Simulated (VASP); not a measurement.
Al2TlGa2B5Sb10:

```
CELL_PARAMETERS angstrom
2.81862 2.81862 5.63725
-2.81862 -2.81862 5.63725
8.45587 -5.63725 2.81862
ATOMIC_POSITIONS crystal
B 0.59720 0.00375 0.80013
B 0.29942 0.50243 0.40073
B 0.79424 0.00407 0.40256
B 0.69416 0.50581 0.60010
B 0.50507 0.49663 0.99890
Al 0.99988 0.00263 0.00138
Al 0.89930 0.50569 0.20005
Ga 0.19680 0.00116 0.59912
Ga 0.40195 0.99752 0.19908
Sb 0.57019 0.87350 0.60091
Sb 0.47054 0.37753 0.80122
Sb 0.97888 0.87232 0.80044
Sb 0.37364 0.87254 0.00193
Sb 0.77415 0.87551 0.19954
Sb 0.67556 0.37323 0.40116
Sb 0.17478 0.87583 0.39936
Sb 0.07369 0.37531 0.59959
Sb 0.88107 0.36971 0.99865
Sb 0.27680 0.37139 0.19855
Tl 0.10394 0.50032 0.80317
```

- Program: VASP 6.6.1
- Task: relaxation of cell and atoms
- Functional: PBE
- Potentials or basis: VASP PAW PBE potentials, release 64 (B, Al, Ga_d, Sb, Tl_d)
- Cutoff: 560 eV
- k mesh: 2 × 2 × 2, shifted
- Occupations: gaussian, width 0.1 eV
- Spin: no spin polarisation

At the start: pressure 12.1 GPa; volume 22.39 Å³/atom.

Problem. How do energy, volume and symmetry change on relaxing?

Solution. Over 24 steps the energy falls by 400.6 meV/atom and the volume is 24.33 Å³/atom (+8.7 %); space group P1 (No. 1, to 0.1 Å) before and after.

The path:
```tsv
step	energy change (eV)	largest force (eV/Å)	pressure (GPa)	volume (Å³)
1	0.0000	7.7460	12.07	447.86
2	-5.2146	1.3681	-6.05	566.29
3	-5.8743	2.0638	-3.14	528.57
4	-7.1648	1.1036	-1.37	504.48
5	-7.4644	0.7989	0.62	487.04
6	-7.6839	0.7904	0.26	487.96
7	-7.7043	0.7923	0.18	488.33
8	-7.8355	0.3193	-0.36	491.08
9	-7.8555	0.3805	-0.63	492.68
10	-7.9322	0.3411	0.25	485.29
11	-7.9379	0.3397	0.60	482.62
12	-7.9788	0.2088	-0.03	487.07
13	-7.9794	0.2361	-0.11	487.69
14	-7.9951	0.1331	-0.08	487.49
15	-7.9962	0.1574	-0.07	487.41
16	-8.0026	0.1068	0.09	486.14
17	-8.0026	0.1083	0.09	486.10
18	-8.0067	0.0740	-0.06	487.03
19	-8.0070	0.0735	-0.11	487.32
20	-8.0090	0.0579	0.06	485.98
21	-8.0090	0.0578	0.06	485.99
22	-8.0107	0.0493	0.03	486.16
23	-8.0110	0.0584	0.01	486.26
24	-8.0124	0.0383	-0.03	486.62
```

Final structure:
```
CELL_PARAMETERS angstrom
2.96150 2.96178 5.76544
-2.89668 -2.90364 5.70322
8.71544 -5.76210 2.88692
ATOMIC_POSITIONS crystal
B 0.61223 0.99781 0.79281
B 0.29504 0.50392 0.38432
B 0.78688 0.99772 0.42636
B 0.69706 0.49933 0.60246
B 0.51182 0.50290 0.98904
Al 0.99289 0.00012 0.01721
Al 0.88862 0.49909 0.22598
Ga 0.20901 0.99470 0.59249
Ga 0.39986 0.00385 0.19309
Sb 0.59822 0.86364 0.60870
Sb 0.52669 0.35802 0.79787
Sb 0.94334 0.90312 0.80366
Sb 0.41163 0.85856 0.97216
Sb 0.75880 0.89051 0.24328
Sb 0.63822 0.36261 0.43291
Sb 0.15340 0.85695 0.39503
Sb 0.06237 0.38322 0.55016
Sb 0.83666 0.39406 0.01499
Sb 0.30042 0.40189 0.18442
Tl 0.11811 0.48485 0.77964
```

The PBE cell relaxation behind this (20 atoms in its input) took 39 min of wall time on one MPI rank of Intel Xeon 6975P-C (Granite Rapids). Command: `mpirun -np 1 vasp_std > vasp.out`. The host was shared with other jobs, which can slow a run.
